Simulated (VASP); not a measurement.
# Fe (Fm-3m) in VASP: single point with PBE

Aim: the single point of Fe with PBE.

Everything below comes from runs of VASP 6.6.1. Logs are shortened: lines on timing, memory, paths and dates and some standing lists are left out, and cuts for length are marked.

## 1. The cell of the first run

Symmetry: Fm-3m, No. 225, cubic system. Conventional cell: a = 3.595 Å, b = 3.595 Å, c = 3.595 Å, α = 90.00°, β = 90.00°, γ = 90.00°. Fe (site symmetry m-3m) has 12 Fe at 2.54 Å within 3.4 Å.

## 2. Single point, PBE

INCAR reads:

```
SYSTEM = Fe
  PREC = Accurate
  ENCUT = 600
  EDIFF = 1E-6
  ISMEAR = -1
  SIGMA = 0.01
  LREAL = .False.
  LASPH = .True.
  NELM = 120
  ALGO = Normal
  ISIF = 2
  LWAVE = .False.
  LCHARG = .True.
  GGA = PE
  LELF = .True.
  LVHAR = .True.
  NBANDS = 10
  GGA_COMPAT = .False.
```

KPOINTS reads:

```
regular mesh
0
Gamma
  13 13 13
  0 0 0
```

POSCAR reads:

```
Fe
1.0
    0.0000000000      1.7975000000      1.7975000000
    1.7975000000      0.0000000000      1.7975000000
    1.7975000000      1.7975000000      0.0000000000
Fe
1
Direct
    0.0000000000      0.0000000000      0.0000000000
```

Potentials or basis: VASP PAW PBE potentials, release 64 (Fe).

Started as:

```sh
cat potpaw_PBE.64/Fe/POTCAR > POTCAR
mpirun -np 1 vasp_std > vasp.out
```

OUTCAR:

```text
SYSTEM = Fe
   PREC = Accurate
   ENCUT = 600
   EDIFF = 1E-6
   ISMEAR = -1
   LREAL = .False.
   LASPH = .True.
   NELM = 120
   ISIF = 2
   GGA = PE

 ion  position               nearest neighbor table
   1  0.000  0.000  0.000-

  LATTYP: Found a face centered cubic cell.
 ALAT       =     3.5950000000

  Lattice vectors:

 A1 = (   0.0000000000,   1.7975000000,   1.7975000000)
 A2 = (   1.7975000000,   0.0000000000,   1.7975000000)
 A3 = (   1.7975000000,   1.7975000000,   0.0000000000)

Analysis of symmetry for initial positions (statically):
=====================================================================
 Subroutine PRICEL returns:
 Original cell was already a primitive cell.

 Routine SETGRP: Setting up the symmetry group for a
 face centered cubic supercell.

 Subroutine GETGRP returns: Found 48 space group operations
 (whereof 48 operations were pure point group operations)
 out of a pool of 48 trial point group operations.

The static configuration has the point symmetry O_h .

Analysis of symmetry for dynamics (positions and initial velocities):
=====================================================================
 Subroutine PRICEL returns:
 Original cell was already a primitive cell.

 Routine SETGRP: Setting up the symmetry group for a
 face centered cubic supercell.

 Subroutine GETGRP returns: Found 48 space group operations
 (whereof 48 operations were pure point group operations)
 out of a pool of 48 trial point group operations.

The dynamic configuration has the point symmetry O_h .

 Subroutine INISYM returns: Found 48 space group operations
 (whereof 48 operations are pure point group operations),
 and found     1 'primitive' translations

----------------------------------------------------------------------------------------

                                     Primitive cell

  volume of cell :      11.6155

  direct lattice vectors                    reciprocal lattice vectors
     0.000000000  1.797500000  1.797500000    -0.278164117  0.278164117  0.278164117
     1.797500000  0.000000000  1.797500000     0.278164117 -0.278164117  0.278164117
     1.797500000  1.797500000  0.000000000     0.278164117  0.278164117 -0.278164117

  length of vectors
     2.542048878  2.542048878  2.542048878     0.481794383  0.481794383  0.481794383

  position of ions in fractional coordinates (direct lattice)
     0.000000000  0.000000000  0.000000000

  ion indices of the primitive-cell ions
   primitive index   ion index
[... 72 lines left out ...]
   NELM   =    120;   NELMIN=  2; NELMDL= -5     # of ELM steps
   EDIFF  = 0.1E-05   stopping-criterion for ELM
   LREAL  =      F    real-space projection
   EDIFFG = 0.1E-04   stopping-criterion for IOM
   NSW    =      0    number of steps for IOM
   IBRION =     -1    ionic relax: 0-MD 1-quasi-New 2-CG
   NFREE  =      0    steps in history (QN), initial steepest desc. (CG)
   ISIF   =      2    stress and relaxation
   ISYM   =      2    0-nonsym 1-usesym 2-fastsym
   POTIM  = 0.5000    time-step for ionic-motion
   TEBEG  =    0.0;   TEEND  =   0.0 temperature during run
   PSTRESS=    0.0 pullay stress
   NELECT =       8.0000    total number of electrons
   NUPDOWN=      -1.0000    fix difference up-down
   EMIN   =  10.00;   EMAX   =-10.00  energy-range for DOS
   EFERMI =   0.00;   METHOD = LEGACY
   ISMEAR =    -1;   SIGMA  =   0.01  broadening in eV -4-tet -1-fermi 0-gaus
   EFERMI_NEDOS =   21; number of points for ismear=-14 and -15
   IALGO  =     38    algorithm
   IMIX   =      4    mixing-type and parameters
     AMIX     =   0.40;   BMIX     =  1.00
     AMIX_MAG =   1.60;   BMIX_MAG =  1.00
  volume/ion in A,a.u.               =      11.62        78.39
  Fermi-wavevector in a.u.,A,eV,Ry     =   1.445748  2.732068 28.438724  2.090187
  Thomas-Fermi vector in A             =   2.563895
   LORBIT       =      0    0 simple, 1 ext, 2 COOP (PROOUT), +10 PAW based schemes
   GGA     = PE    functional components
   LHFCALC =     F    Hartree Fock is set to
   AEXX    =    0.0000 exact exchange contribution
   IVDW    =     0    specifies the selected vdW correction
   LEPSILON=     F    determine dielectric tensor
   LRPA    =     F    only Hartree local field effects (RPA)
 non-spin polarized calculation
  energy-cutoff  :      600.00
  volume of cell :       11.62
 maximum number of plane-waves:       399
   NGX = 11   NGY = 11   NGZ = 11

 number of electron       8.0000001 magnetization

 Free energy of the ion-electron system (eV)
  ---------------------------------------------------
  ext. energy  EPLUGINS =         0.00000000
  ---------------------------------------------------
  free energy    TOTEN  =        -7.94098091 eV

  energy without entropy =       -7.94046472  energy(sigma->0) =       -7.94072281

 E-fermi :   5.5058     XC(G=0): -13.0418

 val. band max:        5.5032137391   @ k =   0.4615   0.0000   0.0000
 cond. band min:       5.5234810939   @ k =   0.3077   0.2308   0.0000
 fundamental gap:      0.0202673549
 Fermi energy:         5.5057675277

 k-point     1 :       0.0000    0.0000    0.0000
  band No.  band energies     occupation
      1      -2.6507      2.00000
      2       4.1139      2.00000
      3       4.1139      2.00000
      4       4.1139      2.00000
      5       5.4002      1.99995
      6       5.4002      1.99995
      7      27.7193      0.00000
      8      32.3318      0.00000
      9      32.3318      0.00000
     10      32.3318      0.00000
[... 287 lines left out ...]
 k-point    24 :       0.4615    0.1538    0.0000
  band No.  band energies     occupation
      1       1.6818      2.00000
      2       3.4447      2.00000
      3       4.0490      2.00000
      4       4.5154      2.00000
      5       6.3112      0.00000
      6       7.5148      0.00000
      7      14.4475      0.00000
      8      24.0583      0.00000
      9      26.0379      0.00000
     10      27.9220      0.00000

 [... further k-points ...]
[... 5 lines left out ...]
  --------------------------------------------------------------------------------------
  -------------------------------------------------------------------------------------
  Total       -1.9406659     -1.9406659     -1.9406659      0.0000000     -0.0000000     -0.0000000
  in kB     -267.6853932   -267.6853932   -267.6853932      0.0000000     -0.0000000     -0.0000000
  external PRESSURE =    -267.6853932 kB  Pullay stress =       0.0000000 kB

 VOLUME and BASIS-vectors are now :
 -----------------------------------------------------------------------------
  energy-cutoff  :      600.00
  volume of cell :       11.62
      direct lattice vectors                 reciprocal lattice vectors
     0.000000000  1.797500000  1.797500000    -0.278164117  0.278164117  0.278164117
     1.797500000  0.000000000  1.797500000     0.278164117 -0.278164117  0.278164117
     1.797500000  1.797500000  0.000000000     0.278164117  0.278164117 -0.278164117

 POSITION                                       TOTAL-FORCE (eV/Angst)
 -----------------------------------------------------------------------------------
      0.00000      0.00000      0.00000        -0.000000     -0.000000     -0.000000
 -----------------------------------------------------------------------------------
    total drift:                               -0.000000     -0.000000     -0.000000

  FREE ENERGIE OF THE ION-ELECTRON SYSTEM (eV)
  ---------------------------------------------------
  free  energy   TOTEN  =        -7.9409809062 eV

  energy  without entropy=       -7.9404647166  energy(sigma->0) =       -7.94072281
```

stdout:

```text
POSCAR found type information on POSCAR Fe
 POSCAR found :  1 types and       1 ions
 scaLAPACK will be used
 LDA part: xc-table for (Slater+PW92), standard interpolation
 POSCAR, INCAR and KPOINTS ok, starting setup
 FFT: planning ... GRIDC
 FFT: planning ... GRID_SOFT
 FFT: planning ... GRID
 WAVECAR not read
 entering main loop
```

Run time: 12 s. Hardware: 1 thread of AMD EPYC 7R43 (Zen 3), shared host; peak memory 0.09 GiB.

What came out:

- Free energy: -7.9410 eV
- Pressure: -26.8 GPa
- Band gap on the k mesh: zero (band 4 reaches 6.46 eV, above the bottom of band 5 at 4.95 eV)

Caveat: the run has no spin polarisation.
